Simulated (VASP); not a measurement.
Runs of VASP 6.6.1 on Yb. The structure is that of space group Im-3m (No. 229), or close to it. The cells are those of the table. This isn't the form of Yb at room conditions, which is fcc.

| task | cell | cutoff (eV) | gap on the mesh (eV) | pressure (GPa) |
| --- | --- | --- | --- | --- |
| relaxation of cell and atoms | relaxed from a = 3.335 Å, angles 109.5°, 1 atom | 600 | none | 0.0 |
| electric field gradients | a = 3.578 Å, angles 109.5°, 1 atom | 520 | none | -0.7 |
| single point | a = 3.555 Å, angles 109.5°, 1 atom | 520 | none | (a) |
| electric field gradients | a = 3.507 Å, angles 109.5°, 1 atom | 520 | none | 0.6 |

Alike in all rows: level PBE; potentials or basis VASP PAW PBE potentials, release 64 (Yb); no spin polarisation; k mesh 15 × 15 × 15; smearing fermi-dirac 0.05 eV.

Task: Fill in the values left out.

Result: (a) -0.3.

Caveats: spin-orbit coupling is left out, which moves the levels of the heavy elements.

A k mesh can miss the band edges, and the runs leave out spin-orbit coupling on Yb.

A gap of «none» marks levels without a gap at the run's occupations.

Timing: 4 timed runs behind this took 1.8 to 42 min of wall time each, on one MPI rank of Intel Xeon Platinum 8488C (Sapphire Rapids). For example: PBE single point, 2 min; PBE cell relaxation, 42 min. Launch command: `mpirun -np 1 vasp_std > vasp.out`. This isn't a like-for-like benchmark. The hosts were shared, so the times are rough.
